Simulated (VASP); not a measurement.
A run of VASP 6.6.1 is set up as follows.

INCAR

```
ALGO = Normal
EDIFF = 1E-6
ENCUT = 600
GGA = PE
GGA_COMPAT = F
ISIF = 2
ISMEAR = -1
LASPH = T
LCHARG = T
LELF = T
LREAL = F
LVHAR = T
LWAVE = F
NBANDS = 16
NELM = 120
PREC = Accurate
SIGMA = 0.15
```

File KPOINTS:

```
k-points
0
Gamma
  8 8 8
```

Contents of POSCAR:

```
MnO
1.0
    0.0000000000      2.2229500000      2.2229500000
    2.2229500000      0.0000000000      2.2229500000
    2.2229500000      2.2229500000      0.0000000000
Mn O
1 1
Direct
    0.0000000000      0.0000000000      0.0000000000
    0.5000000000      0.5000000000      0.5000000000
```

Potentials or basis: VASP PAW PBE potentials, release 64 (Mn_pv, O).

Launch:

```bash
$ cat potpaw_PBE.64/Mn_pv/POTCAR potpaw_PBE.64/O/POTCAR > POTCAR
$ mpirun -np 1 vasp_std > vasp.out
```

(1) Estimate the pressure.

Results:

(1) -31.3 GPa.

Caveat: an odd number of electrons without spin polarisation forces a metal; a magnetic or distorted state may lie lower; the run has no spin polarisation.

Timing: the PBE single point behind this (2 atoms in its input) took 22 s (wall time) on one MPI rank of Intel Xeon Platinum 8375C (Ice Lake). The host was shared, so the time is rough.
